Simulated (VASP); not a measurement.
# BaTiO3 (R3m) in VASP: a series of runs

BaTiO3 is run at these levels: PBE; tasks: single point.

All numbers are computed with VASP 6.6.1; they aren't measurements. Logs are shortened: lines on timing, memory, paths and dates and some standing lists are left out, and cuts for length are marked.

### 1 The cell of the first run

Symmetry: R3m, No. 160, trigonal system. Conventional cell: a = 5.726 Å, b = 5.726 Å, c = 7.069 Å, α = 90.00°, β = 90.00°, γ = 120.00°. Ba (site symmetry 3m) has 12 O at 2.85 to 2.91 Å and 8 Ti at 3.28 to 3.79 Å within 3.8 Å. Within 2.5 Å of Ti (site symmetry 3m) lie 6 O at 1.87 to 2.21 Å. O (site symmetry m) has 2 Ti at 1.87 to 2.21 Å within 2.5 Å.

### 2 Single point, PBE

The input, INCAR:

```
ALGO = Normal
EDIFF = 1E-6
ENCUT = 1340
GGA = PE
GGA_COMPAT = False
ISIF = 2
ISMEAR = 0
LASPH = True
LCHARG = False
LREAL = False
LWAVE = False
NBANDS = 28
NELM = 120
PREC = Accurate
SIGMA = 0.05
```

The input, KPOINTS:

```
k-points
0
Gamma
  6 6 6
```

The input, POSCAR:

```
BaTiO3
1.0
    2.8630706910      1.6529946342      2.3563003940
   -2.8630706910      1.6529946342      2.3563003940
    0.0000000000     -3.3059892684      2.3563003940
Ba Ti O
1 1 3
Direct
   -0.0162651848     -0.0162651848     -0.0162651848
    0.5191875227      0.5191875227      0.5191875227
    0.4883938465      0.4883938465      0.9777702638
    0.4883938465      0.9777702638      0.4883938465
    0.9777702638      0.4883938465      0.4883938465
```

Potentials or basis: VASP PAW PBE potentials, release 64 (Ba_sv, Ti_sv, O_h).

On the command line:

```bash
$ cat potpaw_PBE.64/Ba_sv/POTCAR potpaw_PBE.64/Ti_sv/POTCAR potpaw_PBE.64/O_h/POTCAR > POTCAR
$ mpirun -np 1 vasp_std > vasp.out
```

OUTCAR:

```text
EDIFF = 1E-6
   ENCUT = 1340
   GGA = PE
   ISIF = 2
   ISMEAR = 0
   LASPH = True
   LREAL = False
   NELM = 120
   PREC = Accurate

 ion  position               nearest neighbor table
   1  0.984  0.984  0.984-   4 2.85   5 2.85   3 2.85   3 2.86   3 2.86   5 2.86   4 2.86   5 2.86
                             4 2.86   5 2.91   4 2.91   3 2.91   2 3.28   2 3.43   2 3.43   2 3.43
   2  0.519  0.519  0.519-   4 1.87   5 1.87   3 1.87   4 2.21   5 2.21   3 2.21   1 3.28   1 3.43
                             1 3.43   1 3.43   1 3.60   1 3.60   1 3.60   1 3.79
   3  0.488  0.488  0.978-   2 1.87   2 2.21   1 2.85   1 2.86   1 2.86   1 2.91
   4  0.488  0.978  0.488-   2 1.87   2 2.21   1 2.85   1 2.86   1 2.86   1 2.91
   5  0.978  0.488  0.488-   2 1.87   2 2.21   1 2.85   1 2.86   1 2.86   1 2.91

  LATTYP: Found a trigonal (rhomboedric) cell.
 ALAT       =     4.0597680462
 COS(alpha) =     0.0053009664

  Lattice vectors:

 A1 = (   2.8630706910,   1.6529946342,   2.3563003940)
 A2 = (  -2.8630706910,   1.6529946342,   2.3563003940)
 A3 = (   0.0000000000,  -3.3059892684,   2.3563003940)

Analysis of symmetry for initial positions (statically):
=====================================================================
 Subroutine PRICEL returns:
 Original cell was already a primitive cell.

 Routine SETGRP: Setting up the symmetry group for a
 trigonal (rhombohedral) supercell.

 Subroutine GETGRP returns: Found  6 space group operations
 (whereof  6 operations were pure point group operations)
 out of a pool of 12 trial point group operations.

The static configuration has the point symmetry C_3v.

Analysis of symmetry for dynamics (positions and initial velocities):
=====================================================================
 Subroutine PRICEL returns:
 Original cell was already a primitive cell.

 Routine SETGRP: Setting up the symmetry group for a
 trigonal (rhombohedral) supercell.

 Subroutine GETGRP returns: Found  6 space group operations
 (whereof  6 operations were pure point group operations)
 out of a pool of 12 trial point group operations.

The dynamic configuration has the point symmetry C_3v.

 Subroutine INISYM returns: Found  6 space group operations
 (whereof  6 operations are pure point group operations),
 and found     1 'primitive' translations

----------------------------------------------------------------------------------------

                                     Primitive cell

[... 97 lines left out ...]
   LREAL  =      F    real-space projection
   EDIFFG = 0.1E-04   stopping-criterion for IOM
   NSW    =      0    number of steps for IOM
   IBRION =     -1    ionic relax: 0-MD 1-quasi-New 2-CG
   NFREE  =      0    steps in history (QN), initial steepest desc. (CG)
   ISIF   =      2    stress and relaxation
   ISYM   =      2    0-nonsym 1-usesym 2-fastsym
   POTIM  = 0.5000    time-step for ionic-motion
   TEBEG  =    0.0;   TEEND  =   0.0 temperature during run
   PSTRESS=    0.0 pullay stress
   NELECT =      40.0000    total number of electrons
   NUPDOWN=      -1.0000    fix difference up-down
   EMIN   =  10.00;   EMAX   =-10.00  energy-range for DOS
   EFERMI =   0.00;   METHOD = LEGACY
   ISMEAR =     0;   SIGMA  =   0.05  broadening in eV -4-tet -1-fermi 0-gaus
   EFERMI_NEDOS =   21; number of points for ismear=-14 and -15
   IALGO  =     38    algorithm
   IMIX   =      4    mixing-type and parameters
     AMIX     =   0.40;   BMIX     =  1.00
     AMIX_MAG =   1.60;   BMIX_MAG =  1.00
  volume/ion in A,a.u.               =      13.38        90.31
  Fermi-wavevector in a.u.,A,eV,Ry     =   1.379112  2.606145 25.877617  1.901951
  Thomas-Fermi vector in A             =   2.504112
   LORBIT       =      0    0 simple, 1 ext, 2 COOP (PROOUT), +10 PAW based schemes
   GGA     = PE    functional components
   LHFCALC =     F    Hartree Fock is set to
   AEXX    =    0.0000 exact exchange contribution
   IVDW    =     0    specifies the selected vdW correction
   LEPSILON=     F    determine dielectric tensor
   LRPA    =     F    only Hartree local field effects (RPA)
 non-spin polarized calculation
 Gauss-broadening in eV      SIGMA  =   0.05
  energy-cutoff  :     1340.00
  volume of cell :       66.91
 maximum number of plane-waves:      7484
   NGX = 25   NGY = 25   NGZ = 25

 number of electron      39.9999998 magnetization

 Free energy of the ion-electron system (eV)
  ---------------------------------------------------
  ext. energy  EPLUGINS =         0.00000000
  ---------------------------------------------------
  free energy    TOTEN  =       -40.03037816 eV

  energy without entropy =      -40.03037816  energy(sigma->0) =      -40.03037816

 E-fermi :   4.0818     XC(G=0): -11.0099

 val. band max:        3.7661371424   @ k =   0.5000   0.5000   0.5000
 cond. band min:       6.3286423406   @ k =   0.0000   0.0000   0.0000
 fundamental gap:      2.5625051981
 Fermi energy:         4.0817506295

 k-point     1 :       0.0000    0.0000    0.0000
  band No.  band energies     occupation
      1     -52.5130      2.00000
      2     -28.7731      2.00000
      3     -28.7664      2.00000
      4     -28.7664      2.00000
      5     -21.1472      2.00000
      6     -12.9308      2.00000
[... 733 lines left out ...]
     27      11.7442      0.00000
     28      12.1813      0.00000

 [... further k-points ...]

------------------------ aborting loop because EDIFF is reached ----------------------------------------

  FORCE on cell =-STRESS in cart. coord.  units (eV):
  Direction    XX          YY          ZZ          XY          YZ          ZX
  --------------------------------------------------------------------------------------
  -------------------------------------------------------------------------------------
  Total        0.5303466      0.5303466      0.7753673      0.0000000      0.0000000      0.0000000
  in kB       12.6994517     12.6994517     18.5666115      0.0000000      0.0000000      0.0000000
  external PRESSURE =      14.6551716 kB  Pullay stress =       0.0000000 kB

 VOLUME and BASIS-vectors are now :
 -----------------------------------------------------------------------------
  energy-cutoff  :     1340.00
  volume of cell :       66.91
      direct lattice vectors                 reciprocal lattice vectors
     2.863070691  1.652994634  2.356300394     0.174637672  0.100827107  0.141464702
    -2.863070691  1.652994634  2.356300394    -0.174637672  0.100827107  0.141464702
     0.000000000 -3.305989268  2.356300394     0.000000000 -0.201654214  0.141464702

 POSITION                                       TOTAL-FORCE (eV/Angst)
 -----------------------------------------------------------------------------------
      0.00000      0.00000      6.95392         0.000000      0.000000      0.783818
      0.00000      0.00000      3.67009         0.000000     -0.000000     -0.553355
      0.00000     -1.61787      4.60553         0.000000      0.010828     -0.076821
     -1.40112      0.80894      4.60553         0.009377     -0.005414     -0.076821
      1.40112      0.80894      4.60553        -0.009377     -0.005414     -0.076821
 -----------------------------------------------------------------------------------
    total drift:                               -0.000000     -0.000000     -0.000445

  FREE ENERGIE OF THE ION-ELECTRON SYSTEM (eV)
  ---------------------------------------------------
  free  energy   TOTEN  =       -40.0303781607 eV

  energy  without entropy=      -40.0303781607  energy(sigma->0) =      -40.03037816
```

OSZICAR:

```text
N       E                     dE             d eps       ncg     rms          rms(c)
DAV:   1     0.674629563566E+03    0.67463E+03   -0.35442E+04  1792   0.310E+03
DAV:   2     0.784234776940E+02   -0.59621E+03   -0.57096E+03  1836   0.640E+02
DAV:   3    -0.419090624162E+02   -0.12033E+03   -0.11403E+03  2768   0.215E+02
DAV:   4    -0.501300338331E+02   -0.82210E+01   -0.81873E+01  2396   0.536E+01
DAV:   5    -0.504951648125E+02   -0.36513E+00   -0.36478E+00  2824   0.110E+01    0.238E+01
DAV:   6    -0.402411250824E+02    0.10254E+02   -0.55352E+01  2792   0.679E+01    0.106E+01
DAV:   7    -0.402413527480E+02   -0.22767E-03   -0.13269E+01  2480   0.267E+01    0.740E+00
DAV:   8    -0.400513193934E+02    0.19003E+00   -0.74715E-01  2184   0.741E+00    0.420E+00
DAV:   9    -0.400616260553E+02   -0.10307E-01   -0.52779E-01  2692   0.701E+00    0.181E+00
DAV:  10    -0.400382593067E+02    0.23367E-01   -0.26274E-01  2384   0.489E+00    0.779E-01
DAV:  11    -0.400312693918E+02    0.69899E-02   -0.43918E-02  2424   0.131E+00    0.337E-01
DAV:  12    -0.400306895622E+02    0.57983E-03   -0.98207E-03  2284   0.958E-01    0.160E-01
DAV:  13    -0.400303577392E+02    0.33182E-03   -0.13644E-03  2224   0.395E-01    0.189E-02
DAV:  14    -0.400303782857E+02   -0.20547E-04   -0.10797E-04  2744   0.838E-02    0.137E-02
DAV:  15    -0.400303787081E+02   -0.42235E-06   -0.25832E-05  2204   0.504E-02    0.549E-03
DAV:  16    -0.400303781607E+02    0.54743E-06   -0.22438E-06  1612   0.162E-02
   1 F= -.40030378E+02 E0= -.40030378E+02  d E =-.698335E-21
```

stdout:

```text
POSCAR found type information on POSCAR BaTiO
 POSCAR found :  3 types and       5 ions
 scaLAPACK will be used
 LDA part: xc-table for (Slater+PW92), standard interpolation
 POSCAR, INCAR and KPOINTS ok, starting setup
 FFT: planning ... GRIDC
 FFT: planning ... GRID_SOFT
 FFT: planning ... GRID
 WAVECAR not read
 entering main loop
```

Run time: 4 min. Hardware: 1 thread of Intel Xeon Platinum 8259CL at 2.50GHz (Skylake/Cascade Lake), shared host; peak memory 0.49 GiB.

Results:

```
Free energy            : -40.0304 eV
Pressure               : 1.5 GPa
Largest force          : 0.784 eV/Å
Band gap on the k mesh : 2.56 eV (least direct gap 3.09 eV)
```

Forces on the atoms (eV/Å):
```
Ba   0.000  0.000  0.784
Ti   0.000  0.000 -0.553
O    0.000  0.011 -0.077
O    0.009 -0.005 -0.077
O   -0.009 -0.005 -0.077
```

Levels at points of the mesh, in eV from the valence-band top:
| k point | band 16 | band 17 | band 18 | band 19 | band 20 | band 21 | band 22 | band 23 | band 24 | band 25 |
| --- | --- | --- | --- | --- | --- | --- | --- | --- | --- | --- |
| (0.00, 0.00, 0.00) | -1.32 | -0.98 | -0.67 | -0.53 | -0.53 | 2.56 | 2.56 | 2.71 | 4.50 | 4.50 |
| (0.50, 0.00, 0.00) | -1.99 | -1.56 | -1.44 | -1.06 | -0.87 | 2.75 | 3.74 | 3.88 | 4.46 | 5.92 |
| (0.50, 0.50, 0.00) | -2.54 | -1.58 | -0.94 | -0.87 | -0.09 | 3.81 | 3.85 | 4.14 | 4.92 | 7.50 |
| (0.50, 0.50, 0.50) | -2.38 | -2.30 | -0.01 | -0.01 | 0.00 | 4.12 | 4.39 | 4.39 | 6.35 | 6.35 |

Caveat: the cell differs from its parent crystal (all Ba atoms moved +0.150 Å, as atom 1 towards its neighbour atom 2 (Ti) at 3.434 Å); spin-orbit coupling is left out, which moves the levels of the heavy elements. A k mesh can miss the band edges.

### 3 Single point, PBE

The input, INCAR:

```
  PREC = Accurate
  ENCUT = 1340
  EDIFF = 1E-6
  ISMEAR = 0
  SIGMA = 0.05
  LREAL = False
  LASPH = True
  NELM = 120
  ALGO = Normal
  ISIF = 2
  LWAVE = False
  LCHARG = False
  GGA = PE
  NBANDS = 28
  GGA_COMPAT = False
```

The input, KPOINTS:

```
regular mesh
0
Gamma
  6 6 6
```

Edit POSCAR of step 2 so:

```diff
@@ -8,3 +8,3 @@
 Direct
-   -0.0162651848     -0.0162651848     -0.0162651848
+    0.0261742258      0.0261742258      0.0261742258
     0.5191875227      0.5191875227      0.5191875227
```

Potentials or basis: VASP PAW PBE potentials, release 64 (Ba_sv, Ti_sv, O_h).

On the command line:

```bash
$ cat potpaw_PBE.64/Ba_sv/POTCAR potpaw_PBE.64/Ti_sv/POTCAR potpaw_PBE.64/O_h/POTCAR > POTCAR
$ mpirun -np 1 vasp_std > vasp.out
```

OUTCAR:

```text
PREC = Accurate
   ENCUT = 1340
   EDIFF = 1E-6
   ISMEAR = 0
   LREAL = False
   LASPH = True
   NELM = 120
   ISIF = 2
   GGA = PE

 ion  position               nearest neighbor table
   1  0.026  0.026  0.026-   4 2.67   5 2.67   3 2.67   3 2.88   3 2.88   4 2.88   5 2.88   5 2.88
                             4 2.88   5 3.10   4 3.10   3 3.10   2 3.49   2 3.49   2 3.49   2 3.49
   2  0.519  0.519  0.519-   4 1.87   5 1.87   3 1.87   4 2.21   5 2.21   3 2.21   1 3.49   1 3.49
                             1 3.49   1 3.49   1 3.53   1 3.53   1 3.53   1 3.58
   3  0.488  0.488  0.978-   2 1.87   2 2.21   1 2.67   1 2.88   1 2.88   1 3.10
   4  0.488  0.978  0.488-   2 1.87   2 2.21   1 2.67   1 2.88   1 2.88   1 3.10
[... 951 lines left out ...]
  Total        0.8028531      0.8028531      1.4100852      0.0000000      0.0000000      0.0000000
  in kB       19.2247737     19.2247737     33.7652915      0.0000000      0.0000000      0.0000000
  external PRESSURE =      24.0716130 kB  Pullay stress =       0.0000000 kB

 VOLUME and BASIS-vectors are now :
 -----------------------------------------------------------------------------
  energy-cutoff  :     1340.00
  volume of cell :       66.91
      direct lattice vectors                 reciprocal lattice vectors
     2.863070691  1.652994634  2.356300394     0.174637672  0.100827107  0.141464702
    -2.863070691  1.652994634  2.356300394    -0.174637672  0.100827107  0.141464702
     0.000000000 -3.305989268  2.356300394     0.000000000 -0.201654214  0.141464702

 POSITION                                       TOTAL-FORCE (eV/Angst)
 -----------------------------------------------------------------------------------
      0.00000      0.00000      0.18502         0.000000      0.000000     -0.995989
      0.00000      0.00000      3.67009         0.000000     -0.000000      0.423790
      0.00000     -1.61787      4.60553         0.000000      0.004669      0.190733
     -1.40112      0.80894      4.60553         0.004044     -0.002335      0.190733
      1.40112      0.80894      4.60553        -0.004044     -0.002335      0.190733
 -----------------------------------------------------------------------------------
    total drift:                               -0.000000     -0.000000     -0.000886

  FREE ENERGIE OF THE ION-ELECTRON SYSTEM (eV)
  ---------------------------------------------------
  free  energy   TOTEN  =       -40.0104545866 eV

  energy  without entropy=      -40.0104545866  energy(sigma->0) =      -40.01045459
```

It took 4.8 min on 1 thread of Intel Xeon Platinum 8375C at 2.90GHz (Ice Lake), shared host; peak memory 0.48 GiB.

Results:

* Free energy: -40.0105 eV
* Pressure: 2.4 GPa
* Largest force: 0.996 eV/Å
* Band gap on the k mesh: 2.60 eV (least direct gap 3.16 eV)

Forces on the atoms (eV/Å):
```
Ba   0.000  0.000 -0.996
Ti   0.000  0.000  0.424
O    0.000  0.005  0.191
O    0.004 -0.002  0.191
O   -0.004 -0.002  0.191
```

Stress tensor (GPa, compression positive):
```
1.92 0.00 0.00
0.00 1.92 0.00
0.00 0.00 3.38
```

Levels at points of the mesh, in eV from the valence-band top:
```
           k point  band 16  band 17  band 18  band 19  band 20  band 21  band 22  band 23  band 24  band 25
(0.00, 0.00, 0.00)    -1.44    -0.99    -0.71    -0.57    -0.57     2.60     2.60     2.79     4.48     4.48
(0.50, 0.00, 0.00)    -1.86    -1.83    -1.46    -1.03    -0.90     2.72     3.69     3.87     4.44     5.88
(0.50, 0.50, 0.00)    -2.58    -1.58    -0.86    -0.82    -0.09     3.80     3.80     4.12     4.84     7.46
(0.50, 0.50, 0.50)    -2.36    -2.28    -0.10    -0.10     0.00     4.17     4.37     4.37     6.52     6.52
```

Caveat: the cell differs from its parent crystal (all Ba atoms moved -0.150 Å, as atom 1 towards its neighbour atom 2 (Ti) at 3.434 Å); spin-orbit coupling is left out, which moves the levels of the heavy elements. A k mesh can miss the band edges.

### 4 Single point, PBE

The input, INCAR:

```
SYSTEM = BaTiO3
PREC     = Accurate       ! precision mode
ENCUT    = 1340           ! plane-wave cutoff, eV
EDIFF    = 1E-6           ! SCF threshold, eV
ISMEAR   = 0              ! smearing method
SIGMA    = 0.05           ! smearing width, eV
LREAL    = .FALSE.        ! projectors in reciprocal space
LASPH    = .TRUE.         ! aspherical terms in the spheres
NELM     = 120            ! most SCF steps
ALGO     = Normal         ! electronic algorithm
ISIF     = 2              ! what is computed and relaxed
LWAVE    = .FALSE.        ! write WAVECAR
LCHARG   = .FALSE.        ! write CHGCAR
GGA      = PE             ! functional
NBANDS   = 28             ! bands
GGA_COMPAT= .FALSE.
```

The input, KPOINTS:

```
Automatic mesh
0
G
  6 6 6
  0 0 0
```

Edit POSCAR of step 3 so:

```diff
@@ -8,3 +8,3 @@
 Direct
-    0.0261742258      0.0261742258      0.0261742258
+    0.0332474609      0.0332474609      0.0332474609
     0.5191875227      0.5191875227      0.5191875227
```

On the command line:

```bash
$ cat potpaw_PBE.64/Ba_sv/POTCAR potpaw_PBE.64/Ti_sv/POTCAR potpaw_PBE.64/O_h/POTCAR > POTCAR
$ mpirun -np 1 vasp_std > vasp.out
```

Wall time 3 min (1 thread of Intel Xeon Platinum 8375C at 2.90GHz (Ice Lake), shared host); peak memory 0.49 GiB.

It converged, with:

```yaml
Free_energy: -39.9513 eV
Pressure: 3.1 GPa
Largest_force: 1.376 eV/Å
Band_gap_on_the_k_mesh: 2.59 eV (least direct gap 3.15 eV)
```

Forces on the atoms (eV/Å):
```
Ba   0.000  0.000 -1.376
Ti   0.000  0.000  0.584
O    0.000  0.031  0.264
O    0.027 -0.016  0.264
O   -0.027 -0.016  0.264
```

Stress tensor (GPa, compression positive):
```
2.28 0.00 0.00
0.00 2.28 0.00
0.00 0.00 4.62
```

Levels at points of the mesh, in eV from the valence-band top:
```csv
k point,band 18,band 19,band 20,band 21,band 22,band 23
"(0.00, 0.00, 0.00)",-0.71,-0.58,-0.58,2.59,2.59,2.80
"(0.50, 0.00, 0.00)",-1.44,-1.02,-0.92,2.70,3.67,3.87
"(0.50, 0.50, 0.00)",-0.83,-0.81,-0.09,3.79,3.79,4.12
"(0.50, 0.50, 0.50)",-0.14,-0.14,0.00,4.16,4.36,4.36
```

Caveat: the cell differs from its parent crystal (all Ba atoms moved -0.200 Å, as atom 1 towards its neighbour atom 2 (Ti) at 3.434 Å); the cell stands under pressure; spin-orbit coupling is left out, which moves the levels of the heavy elements; forces of over 1 eV/Å act on the atoms, so gaps and moduli don't describe the material at rest.

### 5 Summary

| cell | gap on the mesh (eV) | pressure (GPa) | largest force (eV/Å) |
| --- | --- | --- | --- |
| as given, atomic positions A | 2.56 | 1.5 | 0.78 |
| as given, atomic positions B | 2.60 | 2.4 | 1.00 |
| as given, atomic positions C | 2.59 | 3.1 | 1.38 |

Alike in all rows: task single point; level PBE; potentials or basis VASP PAW PBE potentials, release 64 (Ba_sv, Ti_sv, O_h); no spin polarisation; k mesh 6 × 6 × 6; cutoff (eV) 1340; smearing gaussian 0.05 eV.

Caveats: spin-orbit coupling is left out, which moves the levels of the heavy elements; the cell stands under pressure (at least some runs); forces of over 1 eV/Å act on the atoms, so gaps and moduli don't describe the material at rest (at least some runs).

Total energies depend on the potentials used, so only differences within one code and one set of settings carry meaning.
